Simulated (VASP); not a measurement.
# SnO in VASP: single point with PBE+D3(BJ)

Aim: the single point of SnO with PBE+D3(BJ).

All numbers are computed with VASP 6.6.1; they aren't measurements. Logs are shortened: lines on timing, memory, paths and dates and some standing lists are left out, and cuts for length are marked.

## (1) The cell of the first run

The cell holds a slab with vacuum, 8 atoms: a = 3.820 Å, b = 3.820 Å, c = 22.226 Å, α = 90.00°, β = 90.00°, γ = 90.00°.

## (2) Single point, PBE+D3(BJ) (layers slid over each other, then relaxed in part)

File INCAR:

```
SYSTEM = SnO
PREC = Accurate ; ENCUT = 520
EDIFF = 1E-6 ; ISMEAR = 0
SIGMA = 0.05 ; LREAL = .FALSE.
LASPH = .TRUE. ; NELM = 120
ALGO = Normal ; ISIF = 2
LWAVE = .FALSE. ; LCHARG = .TRUE.
LDIPOL = .TRUE. ; IDIPOL = 3
DIPOL = 0.5 0.5 0.368 ; GGA = PE
IVDW = 12 ; LELF = .TRUE.
LVHAR = .TRUE. ; LVACPOTAV = .TRUE.
NBANDS = 50 ; GGA_COMPAT = .FALSE.
NELMDL = -8
```

File KPOINTS:

```
regular mesh
0
G
  7 7 1
  0 0 0
```

File POSCAR:

```
SnO
1.0
    3.8201629585      0.0000000000      0.0000000000
    0.0000000000      3.8201629585      0.0000000000
    0.0000000000      0.0000000000     22.2260830948
Sn O
4 4
Direct
    0.7500000000      0.2500000000      0.2024648239
    0.2500000000      0.7500000000      0.3081487862
    0.5833333333      1.2500000000      0.4284720523
    1.0833333333      0.7500000000      0.5341519162
    0.2500000000      0.2500000000      0.2552875812
    0.7500000000      0.7500000000      0.2555029792
    1.0833333333      1.2500000000      0.4811167535
    0.5833333333      0.7500000000      0.4813320878
```

Potentials or basis: VASP PAW PBE potentials, release 64 (Sn_d, O).

Launch:

```sh
cat potpaw_PBE.64/Sn_d/POTCAR potpaw_PBE.64/O/POTCAR > POTCAR
mpirun -np 1 vasp_std > vasp.out
```

OUTCAR:

```text
SYSTEM = SnO
   PREC = Accurate
   ENCUT = 520
   EDIFF = 1E-6
   ISMEAR = 0
   LREAL = .FALSE.
   LASPH = .TRUE.
   NELM = 120
   ISIF = 2
   GGA = PE
   IVDW = 12
   NELMDL = -8
 IVDW          = 12

 ion  position               nearest neighbor table
   1  0.750  0.250  0.202-   5 2.24   5 2.24   6 2.24   6 2.24   2 3.58   2 3.58   2 3.58   2 3.58

   2  0.250  0.750  0.308-   6 2.24   6 2.24   5 2.24   5 2.24   3 3.52   3 3.52   1 3.58   1 3.58
                             1 3.58   1 3.58
   3  0.583  0.250  0.428-   7 2.24   7 2.24   8 2.24   8 2.24   2 3.52   2 3.52   4 3.58   4 3.58
                             4 3.58   4 3.58
   4  0.083  0.750  0.534-   8 2.24   8 2.24   7 2.24   7 2.24   3 3.58   3 3.58   3 3.58   3 3.58

   5  0.250  0.250  0.255-   1 2.24   1 2.24   2 2.24   2 2.24
   6  0.750  0.750  0.256-   2 2.24   2 2.24   1 2.24   1 2.24
   7  0.083  0.250  0.481-   3 2.24   3 2.24   4 2.24   4 2.24
   8  0.583  0.750  0.481-   4 2.24   4 2.24   3 2.24   3 2.24

  LATTYP: Found a simple tetragonal cell.
 ALAT       =     3.8201629585
 C/A-ratio  =     5.8180981639

  Lattice vectors:

 A1 = (   3.8201629585,   0.0000000000,   0.0000000000)
 A2 = (   0.0000000000,   3.8201629585,   0.0000000000)
 A3 = (   0.0000000000,   0.0000000000,  22.2260830948)

Analysis of symmetry for initial positions (statically):
=====================================================================
 Subroutine PRICEL returns:
 Original cell was already a primitive cell.

 Routine SETGRP: Setting up the symmetry group for a
 simple tetragonal supercell.

 Subroutine GETGRP returns: Found  4 space group operations
 (whereof  1 operations were pure point group operations)
 out of a pool of 16 trial point group operations.

The static configuration has the point symmetry C_1 .
 The point group associated with its full space group is C_2h.

Analysis of symmetry for dynamics (positions and initial velocities):
=====================================================================
 Subroutine PRICEL returns:
 Original cell was already a primitive cell.

 Routine SETGRP: Setting up the symmetry group for a
 simple tetragonal supercell.

 Subroutine GETGRP returns: Found  4 space group operations
 (whereof  1 operations were pure point group operations)
 out of a pool of 16 trial point group operations.

[... 111 lines left out ...]
   ISYM   =      2    0-nonsym 1-usesym 2-fastsym
   POTIM  = 0.5000    time-step for ionic-motion
   TEBEG  =    0.0;   TEEND  =   0.0 temperature during run
   PSTRESS=    0.0 pullay stress
   NELECT =      80.0000    total number of electrons
   NUPDOWN=      -1.0000    fix difference up-down
   EMIN   =  10.00;   EMAX   =-10.00  energy-range for DOS
   EFERMI =   0.00;   METHOD = LEGACY
   ISMEAR =     0;   SIGMA  =   0.05  broadening in eV -4-tet -1-fermi 0-gaus
   EFERMI_NEDOS =   21; number of points for ismear=-14 and -15
   IALGO  =     38    algorithm
   IMIX   =      4    mixing-type and parameters
     AMIX     =   0.40;   BMIX     =  1.00
     AMIX_MAG =   1.60;   BMIX_MAG =  1.00
  volume/ion in A,a.u.               =      40.54       273.61
  Fermi-wavevector in a.u.,A,eV,Ry     =   1.026666  1.940118 14.341132  1.054043
  Thomas-Fermi vector in A             =   2.160571
   LORBIT       =      0    0 simple, 1 ext, 2 COOP (PROOUT), +10 PAW based schemes
   GGA     = PE    functional components
   LHFCALC =     F    Hartree Fock is set to
   AEXX    =    0.0000 exact exchange contribution
   IVDW    =    12    specifies the selected vdW correction
   LEPSILON=     F    determine dielectric tensor
   LRPA    =     F    only Hartree local field effects (RPA)
 non-spin polarized calculation
 Gauss-broadening in eV      SIGMA  =   0.05
  energy-cutoff  :      520.00
  volume of cell :      324.36
 maximum number of plane-waves:      8769
   NGX = 15   NGY = 15   NGZ = 83

 dipolmoment           0.000000      0.000000      0.000306 electrons x Angstroem

 number of electron      79.9999985 magnetization

 dipolmoment           0.000000      0.000000     -0.001312 electrons x Angstroem

 Free energy of the ion-electron system (eV)
  ---------------------------------------------------
  ext. energy  EPLUGINS =         0.00000000
  ---------------------------------------------------
  free energy    TOTEN  =       -45.20165700 eV

  energy without entropy =      -45.20165700  energy(sigma->0) =      -45.20165700

 E-fermi :   0.6150     XC(G=0):  -5.1117

 val. band max:        0.3658611148   @ k =   0.1429   0.0000   0.0000
 cond. band min:       1.7137792857   @ k =   0.4286   0.4286   0.0000
 fundamental gap:      1.3479181709
 Fermi energy:         0.6150008920

 k-point     1 :       0.0000    0.0000    0.0000
  band No.  band energies     occupation
      1     -21.1158      2.00000
      2     -21.1046      2.00000
      3     -20.7456      2.00000
      4     -20.7343      2.00000
      5     -20.7260      2.00000
      6     -20.7158      2.00000
[... 837 lines left out ...]
     49       6.4167      0.00000
     50       6.6034      0.00000

------------------------ aborting loop because EDIFF is reached ----------------------------------------

 Edisp (eV)   -1.42639

 E8    (eV) :    -0.6339

  FORCE on cell =-STRESS in cart. coord.  units (eV):
  Direction    XX          YY          ZZ          XY          YZ          ZX
  --------------------------------------------------------------------------------------
  -------------------------------------------------------------------------------------
  Total       0.61057     0.77744     0.26904     0.00000     0.00000     1.10766
  in kB       3.01590     3.84015     1.32891     0.00000     0.00000     5.47129
  external pressure =        2.73 kB  Pullay stress =        0.00 kB

 VOLUME and BASIS-vectors are now :
 -----------------------------------------------------------------------------
  energy-cutoff  :      520.00
  volume of cell :      324.36
      direct lattice vectors                 reciprocal lattice vectors
     3.820162959  0.000000000  0.000000000     0.261768938  0.000000000  0.000000000
     0.000000000  3.820162959  0.000000000     0.000000000  0.261768938  0.000000000
     0.000000000  0.000000000 22.226083095     0.000000000  0.000000000  0.044992183

 POSITION                                       TOTAL-FORCE (eV/Angst)
 -----------------------------------------------------------------------------------
      2.86512      0.95504      4.50000        -0.017584     -0.000000     -0.095541
      0.95504      2.86512      6.84894        -0.130960      0.000000      0.094233
      2.22843      0.95504      9.52326         0.130960      0.000000     -0.094233
      0.31835      2.86512     11.87210         0.017584      0.000000      0.095541
      0.95504      0.95504      5.67404         0.027542      0.000000      0.003340
      2.86512      2.86512      5.67883        -0.152231      0.000000      0.003389
      0.31835      0.95504     10.69334         0.152231      0.000000     -0.003389
      2.22843      2.86512     10.69813        -0.027542      0.000000     -0.003340
 -----------------------------------------------------------------------------------
    total drift:                                0.001172      0.000000     -0.353863

  FREE ENERGIE OF THE ION-ELECTRON SYSTEM (eV)
  ---------------------------------------------------
  free  energy   TOTEN  =       -46.6280485000 eV

  energy  without entropy=      -46.6280485000  energy(sigma->0) =      -46.62804850

 vacuum level on the upper side and lower side of the slab         4.892         4.908
```

Run time: 10 min. Hardware: 1 thread of Oxide Virtual Turin-like, shared host; peak memory 0.43 GiB.

What came out:

```
Free energy                : -46.6280 eV
Largest force              : 0.161 eV/Å
Band gap on the k mesh     : 1.35 eV (least direct gap 2.27 eV)
Dispersion energy per atom : -0.178 eV
```

Forces in eV/Å, atoms in the order of the input:
```
Sn  -0.018  0.000 -0.096
Sn  -0.131  0.000  0.094
Sn   0.131  0.000 -0.094
Sn   0.018  0.000  0.096
O    0.028  0.000  0.003
O   -0.152  0.000  0.003
O    0.152  0.000 -0.003
O   -0.028  0.000 -0.003
```

Levels at points of the mesh, in eV from the valence-band top:
```csv
k point,band 36,band 37,band 38,band 39,band 40,band 41,band 42,band 43,band 44,band 45
"(0.00, 0.00, 0.00)",-2.58,-2.58,-2.57,-1.32,-0.07,2.20,2.23,2.29,3.88,4.21
```

Caveat: the cell differs from its parent crystal (layers slid over each other, then relaxed in part); spin-orbit coupling is left out, which moves the levels of the heavy elements.
